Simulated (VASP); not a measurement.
# BaTiO3 in VASP: a series of runs

BaTiO3 is run at these levels: PBEsol; tasks: single point.

All numbers are computed with VASP 6.6.1; they aren't measurements. Logs are shortened: lines on timing, memory, paths and dates and some standing lists are left out, and cuts for length are marked.

## 1. The cell of the first run

The cell holds a slab with vacuum, 15 atoms: a = 4.043 Å, b = 5.594 Å, c = 23.993 Å, α = 90.00°, β = 90.00°, γ = 90.00°.

## 2. Single point, PBEsol

INCAR

```
PREC = Accurate
ENCUT = 520
EDIFF = 1E-6
ISMEAR = 0
SIGMA = 0.05
LREAL = False
LASPH = True
NELM = 120
ALGO = Normal
ISIF = 2
LWAVE = False
LCHARG = False
LDIPOL = True
IDIPOL = 3
DIPOL = 0.5 0.5 0.505
GGA = PS
NBANDS = 73
GGA_COMPAT = False
NELMDL = -8
```

KPOINTS

```
regular mesh
0
Gamma
  7 5 1
```

POSCAR

```
BaTiO3
1.0
    4.0433218743      0.0000000000      0.0000000000
    0.0000000000      5.5942635752      0.0000000000
    0.0000000000      0.0000000000     23.9928294690
O Ba Ti
9 3 3
Direct
    0.4859022553      0.7500000000      0.3542725134
    0.4859022553      0.2500000000      0.3542725134
    0.9752356724      0.0000000000      0.4125635081
    0.4859022553      0.2500000000      0.4708545027
    0.4859022553      0.7500000000      0.4708545027
    0.9820181647      0.5000000000      0.5322384571
    0.4836036815      0.7387155375      0.5940531562
    0.4836036815      0.2612844625      0.5940531562
    0.9723190613      0.0000000000      0.6520544535
    0.0048958014      0.5000000000      0.4125635081
   -0.0012474498      0.0000000000      0.5206460082
   -0.0100818858      0.5000000000      0.6406177972
    0.5200640156      0.0000000000      0.4125635081
    0.5010693704      0.5000000000      0.5207447410
    0.5197304653      0.0000000000      0.6369929944
```

Potentials or basis: VASP PAW PBE potentials, release 64 (O, Ba_sv, Ti_sv).

On the command line:

```bash
> cat potpaw_PBE.64/O/POTCAR potpaw_PBE.64/Ba_sv/POTCAR potpaw_PBE.64/Ti_sv/POTCAR > POTCAR
> mpirun -np 1 vasp_std > vasp.out
```

OUTCAR:

```text
PREC = Accurate
   ENCUT = 520
   EDIFF = 1E-6
   ISMEAR = 0
   LREAL = False
   LASPH = True
   NELM = 120
   ISIF = 2
   GGA = PS
   NELMDL = -8

 ion  position               nearest neighbor table
   1  0.486  0.750  0.354-  13 1.98  10 2.77  10 2.88
   2  0.486  0.250  0.354-  13 1.98  10 2.77  10 2.88
   3  0.975  0.000  0.413-  13 1.84  13 2.20  11 2.59  10 2.80  10 2.80
   4  0.486  0.250  0.471-  14 1.84  13 1.98  11 2.69  11 2.77  10 2.77  10 2.88
   5  0.486  0.750  0.471-  14 1.84  13 1.98  11 2.69  11 2.77  10 2.77  10 2.88
   6  0.982  0.500  0.532-  14 1.96  14 2.12  12 2.60  11 2.81  11 2.81  10 2.87
   7  0.484  0.739  0.594-  15 1.79  14 2.21  12 2.65  12 2.69  11 3.01  11 3.09
   8  0.484  0.261  0.594-  15 1.79  14 2.21  12 2.65  12 2.69  11 3.01  11 3.09
   9  0.972  0.000  0.652-  15 1.87  15 2.24  12 2.81  12 2.81  11 3.15
  10  0.005  0.500  0.413-   4 2.77   5 2.77   1 2.77   2 2.77   3 2.80   3 2.80   6 2.87   4 2.88
                             5 2.88   1 2.88   2 2.88  14 3.28  14 3.30  13 3.42  13 3.42  13 3.49
  11  0.999  0.000  0.521-   3 2.59   4 2.69   5 2.69   4 2.77   5 2.77   6 2.81   6 2.81   8 3.01
                             7 3.01   7 3.09   8 3.09   9 3.15  13 3.24  13 3.34  15 3.40  14 3.45
  12  0.990  0.500  0.641-   6 2.60   7 2.65   8 2.65   7 2.69   8 2.69   9 2.81   9 2.81  15 3.38
                            15 3.38  14 3.49  15 3.52  15 3.52  14 3.54  11 4.01  11 4.01
  13  0.520  0.000  0.413-   3 1.84   4 1.98   5 1.98   2 1.98   1 1.98   3 2.20  11 3.24  11 3.34
                            10 3.42  10 3.42  10 3.49  10 3.49
  14  0.501  0.500  0.521-   4 1.84   5 1.84   6 1.96   6 2.12   8 2.21   7 2.21  10 3.28  10 3.30
                            11 3.45  11 3.45  11 3.46  11 3.46  12 3.49  12 3.54
  15  0.520  0.000  0.637-   7 1.79   8 1.79   9 1.87   9 2.24  12 3.38  12 3.38  11 3.40  11 3.50
                            12 3.52  12 3.52

  LATTYP: Found a simple orthorhombic cell.
 ALAT       =     4.0433218743
 B/A-ratio  =     1.3835810626
 C/A-ratio  =     5.9339400164

  Lattice vectors:

 A1 = (   4.0433218743,   0.0000000000,   0.0000000000)
 A2 = (   0.0000000000,   5.5942635752,   0.0000000000)
 A3 = (   0.0000000000,   0.0000000000,  23.9928294690)

Analysis of symmetry for initial positions (statically):
=====================================================================
 Subroutine PRICEL returns:
 Original cell was already a primitive cell.

 Routine SETGRP: Setting up the symmetry group for a
 simple orthorhombic supercell.

 Subroutine GETGRP returns: Found  2 space group operations
 (whereof  2 operations were pure point group operations)
 out of a pool of  8 trial point group operations.

The static configuration has the point symmetry C_1h.

Analysis of symmetry for dynamics (positions and initial velocities):
=====================================================================
 Subroutine PRICEL returns:
 Original cell was already a primitive cell.

 Routine SETGRP: Setting up the symmetry group for a
 simple orthorhombic supercell.

 Subroutine GETGRP returns: Found  2 space group operations
 (whereof  2 operations were pure point group operations)
 out of a pool of  8 trial point group operations.

The dynamic configuration has the point symmetry C_1h.

 Subroutine INISYM returns: Found  2 space group operations
 (whereof  2 operations are pure point group operations),
 and found     1 'primitive' translations

----------------------------------------------------------------------------------------

                                     Primitive cell

  volume of cell :     542.7036

  direct lattice vectors                    reciprocal lattice vectors
     4.043321874  0.000000000  0.000000000     0.247321393  0.000000000  0.000000000
     0.000000000  5.594263575  0.000000000     0.000000000  0.178754538  0.000000000
     0.000000000  0.000000000 23.992829469     0.000000000  0.000000000  0.041679119

  length of vectors
     4.043321874  5.594263575 23.992829469     0.247321393  0.178754538  0.041679119

  position of ions in fractional coordinates (direct lattice)
     0.485902255  0.750000000  0.354272513
     0.485902255  0.250000000  0.354272513
     0.975235672  0.000000000  0.412563508
     0.485902255  0.250000000  0.470854503
     0.485902255  0.750000000  0.470854503
     0.982018165  0.500000000  0.532238457
[... 59 lines left out ...]
  0.428571  0.000000  0.000000      2.000000
  0.000000  0.200000  0.000000      2.000000
  0.142857  0.200000  0.000000      4.000000
  0.285714  0.200000  0.000000      4.000000
  0.428571  0.200000  0.000000      4.000000
  0.000000  0.400000  0.000000      2.000000
  0.142857  0.400000  0.000000      4.000000
  0.285714  0.400000  0.000000      4.000000
  0.428571  0.400000  0.000000      4.000000
   k-points           NKPTS =     12   k-points in BZ     NKDIM =     12   number of bands    NBANDS=     73
   number of dos      NEDOS =    301   number of ions     NIONS =     15
   total plane-waves  NPLWV = 226800
   dimension x,y,z NGX =    30 NGY =   42 NGZ =  180
   dimension x,y,z NGXF=    60 NGYF=   84 NGZF=  360
   ions per type =               9   3   3
   NGX,Y,Z   is equivalent  to a cutoff of  12.33, 12.48, 12.47 a.u.
   NGXF,Y,Z  is equivalent  to a cutoff of  24.67, 24.96, 24.94 a.u.
 SYSTEM =  unknown system
   PREC   = accura    normal or accurate (medium, high low for compatibility)
   ISTART =      0    job   : 0-new  1-cont  2-samecut
   ICHARG =      2    charge: 1-file 2-atom 10-const
   ISPIN  =      1    spin polarized calculation?
   LNONCOLLINEAR =      F non collinear calculations
   LSORBIT =      F    spin-orbit coupling
   LASPH  =      T    aspherical Exc in radial PAW
   ENCUT  =  520.0 eV  38.22 Ry    6.18 a.u.   7.52 10.40 44.61*2*pi/ulx,y,z
   NELM   =    120;   NELMIN=  2; NELMDL= -8     # of ELM steps
   EDIFF  = 0.1E-05   stopping-criterion for ELM
   LREAL  =      F    real-space projection
   EDIFFG = 0.1E-04   stopping-criterion for IOM
   NSW    =      0    number of steps for IOM
   IBRION =     -1    ionic relax: 0-MD 1-quasi-New 2-CG
   NFREE  =      0    steps in history (QN), initial steepest desc. (CG)
   ISIF   =      2    stress and relaxation
   ISYM   =      2    0-nonsym 1-usesym 2-fastsym
   POTIM  = 0.5000    time-step for ionic-motion
   TEBEG  =    0.0;   TEEND  =   0.0 temperature during run
   PSTRESS=    0.0 pullay stress
   NELECT =     120.0000    total number of electrons
   NUPDOWN=      -1.0000    fix difference up-down
   EMIN   =  10.00;   EMAX   =-10.00  energy-range for DOS
   EFERMI =   0.00;   METHOD = LEGACY
   ISMEAR =     0;   SIGMA  =   0.05  broadening in eV -4-tet -1-fermi 0-gaus
   EFERMI_NEDOS =   21; number of points for ismear=-14 and -15
   IALGO  =     38    algorithm
   IMIX   =      4    mixing-type and parameters
     AMIX     =   0.40;   BMIX     =  1.00
     AMIX_MAG =   1.60;   BMIX_MAG =  1.00
  volume/ion in A,a.u.               =      36.18       244.16
  Fermi-wavevector in a.u.,A,eV,Ry     =   0.989952  1.870739 13.333790  0.980006
  Thomas-Fermi vector in A             =   2.121588
   LORBIT       =      0    0 simple, 1 ext, 2 COOP (PROOUT), +10 PAW based schemes
   GGA     = PS    functional components
   LHFCALC =     F    Hartree Fock is set to
   AEXX    =    0.0000 exact exchange contribution
   IVDW    =     0    specifies the selected vdW correction
   LEPSILON=     F    determine dielectric tensor
   LRPA    =     F    only Hartree local field effects (RPA)
 non-spin polarized calculation
 Gauss-broadening in eV      SIGMA  =   0.05
  energy-cutoff  :      520.00
  volume of cell :      542.70
 maximum number of plane-waves:     14666
 NGX is ok and might be reduce to    30

 dipolmoment           0.000000      0.000000      0.936048 electrons x Angstroem

 number of electron     119.9999975 magnetization

 dipolmoment           0.000000      0.000000     -0.715373 electrons x Angstroem

 Free energy of the ion-electron system (eV)
  ---------------------------------------------------
  ext. energy  EPLUGINS =         0.00000000
  ---------------------------------------------------
  free energy    TOTEN  =      -116.84964195 eV

  energy without entropy =     -116.83173201  energy(sigma->0) =     -116.84068698

 E-fermi :  -1.6600     XC(G=0):  -4.8288

 val. band max:       -1.6974078061   @ k =   0.2857   0.2000   0.0000
 cond. band min:      -1.6514065704   @ k =   0.4286   0.2000   0.0000
 fundamental gap:      0.0460012357
 Fermi energy:        -1.6599781791

 k-point     1 :       0.0000    0.0000    0.0000
  band No.  band energies     occupation
      1     -60.0443      2.00000
      2     -59.9983      2.00000
      3     -57.8185      2.00000
      4     -36.6819      2.00000
      5     -36.4889      2.00000
      6     -36.4825      2.00000
[... 889 lines left out ...]
     71       1.7101      0.00000
     72       1.8836      0.00000
 [bands above 72 left out]

------------------------ aborting loop because EDIFF is reached ----------------------------------------

 vacuum level on the upper side and lower side of the slab       (xc-potential included)        -2.984         2.608

  FORCE on cell =-STRESS in cart. coord.  units (eV):
  Direction    XX          YY          ZZ          XY          YZ          ZX
  --------------------------------------------------------------------------------------
  -------------------------------------------------------------------------------------
  Total        2.2239582      3.7407540      0.7617786      0.0000000      0.0000000      0.0192784
  in kB        6.5656012     11.0435073      2.2489337      0.0000000      0.0000000      0.0569141
  external PRESSURE =       6.6193474 kB  Pullay stress =       0.0000000 kB

 VOLUME and BASIS-vectors are now :
 -----------------------------------------------------------------------------
  energy-cutoff  :      520.00
  volume of cell :      542.70
      direct lattice vectors                 reciprocal lattice vectors
     4.043321874  0.000000000  0.000000000     0.247321393  0.000000000  0.000000000
     0.000000000  5.594263575  0.000000000     0.000000000  0.178754538  0.000000000
     0.000000000  0.000000000 23.992829469     0.000000000  0.000000000  0.041679119

 POSITION                                       TOTAL-FORCE (eV/Angst)
 -----------------------------------------------------------------------------------
      1.96466      4.19570      8.50000        -0.017146      1.180550      2.600698
      1.96466      1.39857      8.50000        -0.017146     -1.180550      2.600698
      3.94319      0.00000      9.89857         0.582742      0.000000      2.099899
      1.96466      1.39857     11.29713         0.002730      1.078375      2.151369
      1.96466      4.19570     11.29713         0.002730     -1.078375      2.151369
      3.97062      2.79713     12.76991         0.011287      0.000000     -0.077465
      1.95537      4.13257     14.25302         0.003633      0.001699     -0.105760
      1.95537      1.46169     14.25302         0.003633     -0.001699     -0.105760
      3.93140      0.00000     15.64463         0.044393      0.000000      0.044099
      0.01980      2.79713      9.89857        -0.147884      0.000000     -3.980657
      4.03828      0.00000     12.49177        -0.020656      0.000000      0.225142
      4.00256      2.79713     15.37023        -0.009929      0.000000      0.288422
      2.10279      0.00000      9.89857        -0.385726      0.000000     -8.106624
      2.02598      2.79713     12.49414        -0.012175      0.000000      0.096248
      2.10144      0.00000     15.28326        -0.040484      0.000000      0.118322
 -----------------------------------------------------------------------------------
    total drift:                                0.000808      0.000000     -0.000638

  FREE ENERGIE OF THE ION-ELECTRON SYSTEM (eV)
  ---------------------------------------------------
  free  energy   TOTEN  =      -116.8496419476 eV

  energy  without entropy=     -116.8317320107  energy(sigma->0) =     -116.84068698

 vacuum level on the upper side and lower side of the slab         1.101         6.831
```

Run time: 29 min. Hardware: 1 thread of Oxide Virtual Turin-like, shared host; peak memory 0.7 GiB.

Results:

| Property | Result |
| --- | --- |
| Free energy | -116.8496 eV |
| Largest force | 8.116 eV/Å |
| Band gap on the k mesh | zero (bands 60 and 61 overlap by 0.02 eV) |

Forces in eV/Å, atoms in the order of the input:
```
O   -0.017  1.181  2.601
O   -0.017 -1.181  2.601
O    0.583  0.000  2.100
O    0.003  1.078  2.151
O    0.003 -1.078  2.151
O    0.011  0.000 -0.077
O    0.004  0.002 -0.106
O    0.004 -0.002 -0.106
O    0.044  0.000  0.044
Ba  -0.148  0.000 -3.981
Ba  -0.021  0.000  0.225
Ba  -0.010  0.000  0.288
Ti  -0.386  0.000 -8.107
Ti  -0.012  0.000  0.096
Ti  -0.040  0.000  0.118
```

Levels at points of the mesh, in eV from the Fermi level:
| k point | band 58 | band 59 | band 60 | band 61 | band 62 | band 63 |
| --- | --- | --- | --- | --- | --- | --- |
| (0.00, 0.00, 0.00) | -0.58 | -0.49 | -0.30 | 0.18 | 0.30 | 0.45 |

Caveat: the PAW data sets were made with another functional, which shifts forces and pressure a little; spin-orbit coupling is left out, which moves the levels of the heavy elements.

## 3. Single point, PBEsol

INCAR

```
SYSTEM = BaTiO3
PREC     = Accurate       ! precision mode
ENCUT    = 520            ! plane-wave cutoff, eV
EDIFF    = 1E-6           ! SCF threshold, eV
ISMEAR   = 0              ! smearing method
SIGMA    = 0.05           ! smearing width, eV
LREAL    = .FALSE.        ! projectors in reciprocal space
LASPH    = .TRUE.         ! aspherical terms in the spheres
NELM     = 120            ! most SCF steps
ALGO     = Normal         ! electronic algorithm
ISIF     = 2              ! what is computed and relaxed
LWAVE    = .FALSE.        ! write WAVECAR
LCHARG   = .FALSE.        ! write CHGCAR
LDIPOL   = .TRUE.       
IDIPOL   = 3            
DIPOL    = 0.5 0.5 0.505
GGA      = PS             ! functional
NBANDS   = 73             ! bands
GGA_COMPAT= .FALSE.      
NELMDL   = -8
```

KPOINTS

```
regular mesh
0
G
  7 5 1
  0 0 0
```

POSCAR is that of step 2.

Potentials or basis: VASP PAW PBE potentials, release 64 (O, Ba_sv, Ti_sv).

On the command line:

```bash
> cat potpaw_PBE.64/O/POTCAR potpaw_PBE.64/Ba_sv/POTCAR potpaw_PBE.64/Ti_sv/POTCAR > POTCAR
> mpirun -np 1 vasp_std > vasp.out
```

Wall time 28 min (1 thread of Oxide Virtual Turin-like, shared host); peak memory 0.7 GiB.

Results (log left out):

* Free energy: -116.8496 eV
* Largest force: 8.116 eV/Å
* Band gap on the k mesh: zero (bands 60 and 61 overlap by 0.02 eV)

Forces in eV/Å, atoms in the order of the input:
```
O   -0.017  1.181  2.601
O   -0.017 -1.181  2.601
O    0.583  0.000  2.100
O    0.003  1.078  2.151
O    0.003 -1.078  2.151
O    0.011  0.000 -0.077
O    0.004  0.002 -0.106
O    0.004 -0.002 -0.106
O    0.044  0.000  0.044
Ba  -0.148  0.000 -3.981
Ba  -0.021  0.000  0.225
Ba  -0.010  0.000  0.288
Ti  -0.386  0.000 -8.107
Ti  -0.012  0.000  0.096
Ti  -0.040  0.000  0.118
```

Levels at points of the mesh, in eV from the Fermi level:
| k point | band 56 | band 57 | band 58 | band 59 | band 60 | band 61 | band 62 | band 63 | band 64 | band 65 |
| --- | --- | --- | --- | --- | --- | --- | --- | --- | --- | --- |
| (0.00, 0.00, 0.00) | -1.04 | -0.87 | -0.58 | -0.49 | -0.30 | 0.18 | 0.30 | 0.45 | 0.79 | 0.88 |

Caveat: the PAW data sets were made with another functional, which shifts forces and pressure a little; spin-orbit coupling is left out, which moves the levels of the heavy elements.

The gap in the log of VASP goes by the Fermi energy; the results here count the filled bands.